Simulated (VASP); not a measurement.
Crystal: PbSe.

```
Pb Se
1.0
     0.00000    3.06215    3.06215
     3.06215    0.00000    3.06215
     3.06215    3.06215    0.00000
Pb Se
1 1
Direct
  0.00000 0.00000 0.00000
  0.50000 0.50000 0.50000
```

Program: VASP 6.6.1. Alike in all runs: no spin polarisation; cell as given; k mesh 9 × 9 × 9.

Question: Order these runs on this cell by their pressure, lowest first.
A. level PBE; potentials or basis VASP PAW PBE potentials, release 64 (Pb_d, Se); cutoff (eV) 500; smearing methfessel-paxton 0.2 eV
B. level PBEsol; potentials or basis VASP PAW PBE potentials, release 64 (Pb_d, Se); cutoff (eV) 400; smearing fermi-dirac 0.01 eV
C. level LDA; potentials or basis VASP PAW LDA potentials, release 64 (Pb_d, Se); cutoff (eV) 400; smearing fermi-dirac 0.01 eV

Answer: C (-2.1 GPa), B (-0.6 GPa), A (2.3 GPa).

Caveats: the PAW data sets were made with another functional, which shifts forces and pressure a little (at least some runs).

Cost: 3 timed runs behind this (inputs of 2 atoms) needed 18 to 26 s of wall time each, on one MPI rank of Intel Xeon Platinum 8259CL (Skylake/Cascade Lake) or Intel Xeon Platinum 8375C (Ice Lake). Of these: PBE single point, 26 s. The hosts were shared, so the times are rough.
